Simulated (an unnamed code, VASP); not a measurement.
**One calculation of C, two programs**

Contents of INCAR:

```
SYSTEM = C
PREC     = Accurate       ! precision mode
ENCUT    = 520            ! plane-wave cutoff, eV
EDIFF    = 1E-6           ! SCF threshold, eV
ISMEAR   = 0              ! smearing method
SIGMA    = 0.05           ! smearing width, eV
LREAL    = .FALSE.        ! projectors in reciprocal space
LASPH    = .TRUE.         ! aspherical terms in the spheres
NELM     = 100            ! most SCF steps
ALGO     = Normal         ! electronic algorithm
ISIF     = 2              ! what is computed and relaxed
LWAVE    = .FALSE.        ! write WAVECAR
LCHARG   = .FALSE.        ! write CHGCAR
NBANDS   = 26             ! bands
```

KPOINTS

```
Automatic mesh
0
G
  12 12 4
  0 0 0
```

The input POSCAR:

```
C
1.0
    2.4024880687      0.0000000000      0.0000000000
   -1.2012440343      2.0806156998      0.0000000000
    0.0000000000      0.0000000000      8.7892647126
C
8
Direct
    0.0000000000      0.0000000000      0.0870930396
    0.0000000000      0.0000000000      0.5870930396
    0.0000000000      0.0000000000      0.4129069604
    0.0000000000      0.0000000000      0.9129069604
    0.3333333333      0.6666666667      0.1600876728
    0.6666666667      0.3333333333      0.6600876728
    0.3333333333      0.6666666667      0.3399123272
    0.6666666667      0.3333333333      0.8399123272
```

Input for the unnamed code:

```yaml
crystal:
  lattice:
    - [2.4024880687, 0.0, 0.0]
    - [-1.2012440343, 2.0806156998, 0.0]
    - [0.0, 0.0, 8.7892647126]
  atoms:
    - { symbol: C, position: [0.0, 0.0, 0.0870930396] }
    - { symbol: C, position: [0.0, 0.0, 0.5870930396] }
    - { symbol: C, position: [0.0, 0.0, 0.4129069604] }
    - { symbol: C, position: [0.0, 0.0, 0.9129069604] }
    - { symbol: C, position: [0.3333333333, 0.6666666667, 0.1600876728] }
    - { symbol: C, position: [0.6666666667, 0.3333333333, 0.6600876728] }
    - { symbol: C, position: [0.3333333333, 0.6666666667, 0.3399123272] }
    - { symbol: C, position: [0.6666666667, 0.3333333333, 0.8399123272] }
basis:
  ecutwfc: 520.0
kpoints:
  mp_grid: { grid: [12, 12, 4] }
hamiltonian:
  xc: lda
  pseudopotentials: { kind: paw, paw: { folder: soft_1 } }
scf:
  occupations: { method: gaussian, width: 0.05 }
output:
  forces: true
  stress: true
  eigenvalues: true
```

Change from the starting cell: mode 21 frozen in at -0.048 Å, strain +e along z and -e/2 along x and y +0.0700.

Alike in both runs: task single point; functional LDA; k mesh 12 × 12 × 4; occupations gaussian, width 0.05 eV; no spin polarisation.

|  | VASP | unnamed code |
| --- | --- | --- |
| version | VASP 6.6.1 | unnamed code |
| potentials or method | VASP PAW LDA potentials, release 64 (C), cutoff 520 eV | scalar-relativistic, plane waves, PAW |
| valence electrons in the cell | 32 | 32 |

VASP gave:

| Property | Result |
| --- | --- |
| gap on the k mesh at the Fermi level (eV) | 2.59 |
| least direct gap on the mesh (eV) | 3.23 |
| pressure (GPa) | 3.5 |
| traceless stress, the component that is largest in VASP (GPa) | -88.75 |
| rms of the force components (eV/Å) | 1.857 |

Task: What did the unnamed code give for the same quantities?

Result: gap on the k mesh at the Fermi level (eV): 2.60; least direct gap on the mesh (eV): 3.23; pressure (GPa): 1.8; traceless stress, the component that is largest in VASP (GPa): -88.82; rms of the force components (eV/Å): 1.868.

LDA's correlation is that of Perdew and Zunger in VASP and of Perdew and Wang (1992) in the unnamed code. Atom by atom the forces differ by 0.012 eV/Å (rms over components).

How long it took:

- unnamed code: 4.3 s of wall time on 2 threads of an Arm Neoverse N1, started by `dft run input.yaml --threads 2 --pin off --max-ram 4096MiB --backend cpu --events-out ev --progress --plain --runs-dir out`.

Each time is that of a single run on a host shared with other jobs, which can slow it. A time includes anything else that the run computed. The unnamed code was a development build. These times show the scale of the cost.
